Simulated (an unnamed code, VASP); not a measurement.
CaO in VASP and in the unnamed code

The input INCAR:

```
  PREC = Accurate
  ENCUT = 600
  EDIFF = 1E-6
  ISMEAR = 0
  SIGMA = 0.1
  LREAL = False
  LASPH = True
  NELM = 120
  ALGO = Normal
  ISIF = 2
  LWAVE = False
  LCHARG = True
  GGA = PS
  LELF = True
  LVHAR = True
  NBANDS = 24
  GGA_COMPAT = False
```

Contents of KPOINTS:

```
Automatic mesh
0
Gamma
  6 6 4
```

POSCAR

```
CaO
1.0
    3.9919758245      0.0000000000      0.0000000000
   -1.9959879122      3.4571524753      0.0000000000
    0.0000000000      0.0000000000      4.7848400100
Ca O
2 2
Direct
    0.3333333300      0.6666666700      0.7500000000
    0.6666666700      0.3333333300      0.2500000000
    0.3333333300      0.6666666700      0.2500000000
    0.6666666700      0.3333333300      0.7500000000
```

Input for the unnamed code:

```yaml
crystal:
  lattice:
    - [3.9919758245, 0.0, 0.0]
    - [-1.9959879122, 3.4571524753, 0.0]
    - [0.0, 0.0, 4.78484001]
  atoms:
    - { symbol: Ca, position: [0.33333333, 0.66666667, 0.75] }
    - { symbol: Ca, position: [0.66666667, 0.33333333, 0.25] }
    - { symbol: O, position: [0.33333333, 0.66666667, 0.25] }
    - { symbol: O, position: [0.66666667, 0.33333333, 0.75] }
basis:
  ecutwfc: 420
kpoints:
  mp_grid: { grid: [6, 6, 4] }
hamiltonian:
  xc: pbesol
scf:
  occupations: { method: gaussian, width: 0.1 }
output:
  forces: true
  stress: true
  eigenvalues: true
```

Alike in both runs: task single point; functional PBEsol; k mesh 6 × 6 × 4; occupations gaussian, width 0.1 eV; no spin polarisation.

|  | VASP | unnamed code |
| --- | --- | --- |
| version | VASP 6.6.1 | unnamed code |
| potentials or method | VASP PAW PBE potentials, release 64 (Ca_sv, O) | scalar-relativistic, plane waves, PAW |
| plane-wave cutoff (eV) | 600 | 420 |
| valence electrons in the cell | 32 | 32 |

```csv
,VASP,unnamed code,unnamed code less VASP
gap on the k mesh at the Fermi level (eV),3.03,3.04,+0.011
least direct gap on the mesh (eV),3.03,3.04,+0.011
pressure (GPa),-2.0,-2.4,-0.40
"traceless stress, the component that is largest in VASP (GPa)",-0.13,-0.17,-0.032
```

VASP's potentials were made for PBE, not for PBEsol.
